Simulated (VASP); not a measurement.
Here is a VASP 6.6.1 calculation.

INCAR

```
SYSTEM = Mn3Sn
  PREC = Accurate
  ENCUT = 520
  EDIFF = 1E-6
  ISMEAR = 0
  SIGMA = 0.05
  LREAL = .False.
  LASPH = .True.
  NELM = 80
  ALGO = Fast
  ISIF = 2
  LWAVE = .False.
  LCHARG = .False.
  GGA = PE
  NBANDS = 63
```

The input KPOINTS:

```
Automatic mesh
0
Gamma
  8 8 8
  0 0 0
```

Contents of POSCAR:

```
Mn3Sn
1.0
    5.5573759230      0.0000000000      0.0000000000
   -2.7786879615      4.8128287277      0.0000000000
    0.0000000000      0.0000000000      4.1786887541
Mn Sn
6 2
Direct
    0.8565536728      0.7131073457      0.2500000000
    0.1434463272      0.8565536728      0.7500000000
    0.2868926543      0.1434463272      0.2500000000
    0.1434463272      0.2868926543      0.7500000000
    0.8565536728      0.1434463272      0.2500000000
    0.7131073457      0.8565536728      0.7500000000
    0.3333333333      0.6666666667      0.2500000000
    0.6666666667      0.3333333333      0.7500000000
```

Potentials or basis: VASP PAW PBE potentials, release 64 (Mn_pv, Sn_d).

Run with:

```console
$ cat potpaw_PBE.64/Mn_pv/POTCAR potpaw_PBE.64/Sn_d/POTCAR > POTCAR
$ mpirun -np 1 vasp_std > vasp.out
```

(1) What does it give for the largest force?

(2) Estimate the pressure.

(3) Estimate the band gap on the k mesh.

Results:

(1) 0.009 eV/Å.

(2) -5.3 GPa.

(3) zero (bands 53 and 54 overlap by 0.37 eV).

Caveat: the cell stands under tension; spin-orbit coupling is left out, which moves the levels of the heavy elements; the run has no spin polarisation.

Time and hardware: the PBE single point behind this (8 atoms in its input) needed 4.1 min of wall time on one MPI rank of Intel Xeon 6975P-C (Granite Rapids). The host was shared, so the time is rough.
